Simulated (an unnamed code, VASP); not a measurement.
**Two plane-wave programs on SrVO3**

```
CELL_PARAMETERS angstrom
3.84090 0.00000 0.00000
0.00000 3.84090 0.00000
0.00000 0.00000 3.84090
ATOMIC_POSITIONS crystal
Sr 0.50000 0.50000 0.50000
V 0.00000 0.00000 0.00000
O 0.50000 0.00000 0.00000
O 0.00000 0.50000 0.00000
O 0.00000 0.00000 0.50000
```

Alike in both runs: task electric field gradients; functional r2SCAN; k mesh 9 × 9 × 9; occupations fermi-dirac, width 0.05 eV; collinear spin.

|  | VASP | unnamed code |
| --- | --- | --- |
| version | VASP 6.6.1 | unnamed code |
| potentials or method | VASP PAW PBE potentials, release 64 (Sr_sv, V_sv, O) | plane-wave PAW, scalar-relativistic |
| plane-wave cutoff (eV) | 520 | 500 |
| valence electrons in the cell | 41 | 41 |

|  | VASP | unnamed code | unnamed code less VASP |
| --- | --- | --- | --- |
| pressure (GPa) | 0.9 | 0.0 | -0.91 |
| net moment per atom (μB) | 0.20 | 0.20 | 0.000 |
| size of the moment on the site where the two differ most (μB) | 1.01 | 0.82 | -0.195 |
| size of Vzz on the site where it differs most (V/Å²) | 35.3 | 36.3 | +0.93 |

VASP's potentials were made for PBE, not for r2SCAN. Site moments also hang on the region over which each program counts them. The unnamed code's warnings: stability check not made.

Time and hardware:

|  | VASP | unnamed code |
| --- | --- | --- |
| wall time | not given | 63 s |
| run on | 1 core | 1 thread |
| processor | Intel Xeon Platinum 8259CL (Skylake/Cascade Lake) | Arm Neoverse N1 |
| launch command | `mpirun -np 1 vasp_std > vasp.out` | `dft run input.yaml --threads 1 --pin off --max-ram 3072MiB --backend cpu --events-out ev --progress --plain --runs-dir out` |

Each run was timed once on a shared host, so it is rough. A run may also have computed things that aren't shown. The unnamed code was a development build.
